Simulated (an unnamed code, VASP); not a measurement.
One calculation of ScAl3, two programs

INCAR

```
SYSTEM = ScAl3
ALGO = Fast
EDIFF = 1E-6
ENCUT = 520
GGA = PE
ISIF = 2
ISMEAR = 0
LASPH = .True.
LCHARG = .False.
LREAL = .False.
LWAVE = .False.
NBANDS = 18
NELM = 80
PREC = Accurate
SIGMA = 0.15
```

File KPOINTS:

```
k-points
0
Gamma
  14 14 14
  0 0 0
```

The input POSCAR:

```
ScAl3
1.0
    4.2184199525     -0.6489876850     -0.6489876850
   -0.6489876850      4.2184199525     -0.6489876850
   -0.6489876850     -0.6489876850      4.2184199525
Sc Al
1 3
Direct
    0.0000000000      0.0000000000      0.0000000000
    0.5000000000      0.0000000000      0.5000000000
    0.0000000000      0.5000000000      0.5000000000
    0.5000000000      0.5000000000      0.0000000000
```

Input for the unnamed code:

```yaml
crystal:
  lattice:
    - [4.2184199525, -0.648987685, -0.648987685]
    - [-0.648987685, 4.2184199525, -0.648987685]
    - [-0.648987685, -0.648987685, 4.2184199525]
  atoms:
    - { symbol: Sc, position: [0.0, 0.0, 0.0] }
    - { symbol: Al, position: [0.5, 0.0, 0.5] }
    - { symbol: Al, position: [0.0, 0.5, 0.5] }
    - { symbol: Al, position: [0.5, 0.5, 0.0] }
basis:
  ecutwfc: 420
kpoints:
  mp_grid: { grid: [14, 14, 14] }
hamiltonian:
  xc: pbe
scf:
  occupations: { method: gaussian, width: 0.15 }
output:
  forces: true
  stress: true
  eigenvalues: true
```

Alike in both runs: task single point; functional PBE; k mesh 14 × 14 × 14; occupations gaussian, width 0.15 eV; no spin polarisation.

|  | VASP | unnamed code |
| --- | --- | --- |
| version | VASP 6.6.1 | unnamed code |
| potentials or method | VASP PAW PBE potentials, release 64 (Sc_sv, Al) | scalar-relativistic, plane waves, PAW |
| plane-wave cutoff (eV) | 520 | 420 |
| valence electrons in the cell | 20 | 20 |

```csv
,VASP,unnamed code,unnamed code less VASP
gap on the k mesh at the Fermi level (eV),none,none,-
pressure (GPa),16.0,15.9,-0.06
"traceless stress, the component that is largest in VASP (GPa)",9.11,9.10,-0.011
```

A gap of «none» marks a metal or a gap that the smearing closes.

How long it took:

|  | unnamed code | VASP |
| --- | --- | --- |
| wall time | 13 s | not given |
| run on | 1 thread | 1 core |
| processor | Arm Neoverse V2 | virtual AMD Turin |
| launch command | `dft run input.yaml --threads 1 --pin off --max-ram 2560MiB --backend cpu --events-out ev --progress --plain --runs-dir out` | `mpirun -np 1 vasp_std > vasp.out` |

Each run was timed once on a host shared with other jobs, which can slow it. A time includes anything else that the run computed. The unnamed code was a development build.
